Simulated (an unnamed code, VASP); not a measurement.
## One calculation of Hf4Cl3, two programs

File INCAR:

```
SYSTEM = Hf4Cl3
PREC = Accurate
ENCUT = 500
EDIFF = 1E-7
ISMEAR = 0
SIGMA = 0.2
LREAL = .FALSE.
LASPH = .TRUE.
NELM = 120
ALGO = Normal
ISIF = 3
LWAVE = .FALSE.
LCHARG = .FALSE.
GGA = PE
IBRION = 2
NSW = 36
EDIFFG = -0.08
GGA_COMPAT = .FALSE.
NELMIN = 4
```

The input KPOINTS:

```
regular mesh
0
G
  3 3 3
  0 0 0
```

The input POSCAR:

```
Hf4Cl3
1.0
   -3.6189334200      3.6189334200      3.6189334200
    3.6189334200     -3.6189334200      3.6189334200
    3.6189334200      3.6189334200     -3.6189334200
Hf Cl
4 3
Direct
    0.5000000000      0.5000000000      0.5000000000
    0.0000000000      0.0000000000      0.5000000000
    0.0000000000      0.5000000000      0.0000000000
    0.5000000000      0.0000000000      0.0000000000
    0.0000000000      0.5000000000      0.5000000000
    0.5000000000      0.0000000000      0.5000000000
    0.5000000000      0.5000000000      0.0000000000
```

Input for the unnamed code:

```yaml
crystal:
  lattice:
    - [-3.61893342, 3.61893342, 3.61893342]
    - [3.61893342, -3.61893342, 3.61893342]
    - [3.61893342, 3.61893342, -3.61893342]
  atoms:
    - { symbol: Hf, position: [0.5, 0.5, 0.5] }
    - { symbol: Hf, position: [0.0, 0.0, 0.5] }
    - { symbol: Hf, position: [0.0, 0.5, 0.0] }
    - { symbol: Hf, position: [0.5, 0.0, 0.0] }
    - { symbol: Cl, position: [0.0, 0.5, 0.5] }
    - { symbol: Cl, position: [0.5, 0.0, 0.5] }
    - { symbol: Cl, position: [0.5, 0.5, 0.0] }
basis:
  ecutwfc: 420
kpoints:
  mp_grid: { grid: [3, 3, 3] }
hamiltonian:
  xc: pbe
scf:
  occupations: { method: gaussian, width: 0.2 }
  lower_state_search: "off"
output:
  forces: true
  stress: true
  eigenvalues: true
relax:
  adjacent_minimum: "off"
  f_tol: 0.08
  max_steps: 16
  cell: { stress_tol: 0.8 }
```

Alike in both runs: task relaxation of cell and atoms; functional PBE; k mesh 3 × 3 × 3; occupations gaussian, width 0.2 eV; no spin polarisation.

|  | VASP | unnamed code |
| --- | --- | --- |
| version | VASP 6.6.1 | unnamed code |
| potentials or method | VASP PAW PBE potentials, release 64 (Hf_pv, Cl), cutoff 500 eV | scalar-relativistic, plane waves, PAW |
| valence electrons in the cell | 61 | 125 |

|  | VASP | unnamed code | unnamed code less VASP |
| --- | --- | --- | --- |
| gap on the k mesh at the Fermi level, each at its own relaxed structure (eV) | none | none | - |
| relaxed volume (Å³/atom) | 19.47 | 19.52 | +0.048 |
| relaxed cell length with the largest relative difference (Å) | 5.615 | 5.620 | +0.0046 |

A gap of «none» marks a metal or a gap that the smearing closes. VASP's potentials hold 61 valence electrons a cell and the unnamed code's 125, so a difference there can come from the potentials and not from the codes.

The k mesh is coarse, so the values compare programs but aren't converged. Neither program's run includes spin-orbit coupling. Noted on VASP's run: the volume moved by over 15 %.

Cost of the runs:

|  | unnamed code | VASP |
| --- | --- | --- |
| wall time | 31 s | not given |
| run on | 1 thread | 1 core |
| processor | Intel Xeon at 2.7 GHz | Intel Xeon 6975P-C (Granite Rapids) |
| launch command | `dft run input.yaml --threads 1 --pin off --max-ram 2560MiB --backend cpu --events-out ev --progress --plain --runs-dir out` | `mpirun -np 1 vasp_std > vasp.out` |

Each run was timed once on a host shared with other jobs, which can slow it. The unnamed code's time covers its whole relaxation, of 5 steps. The unnamed code was a development build. These times show the scale of the cost.
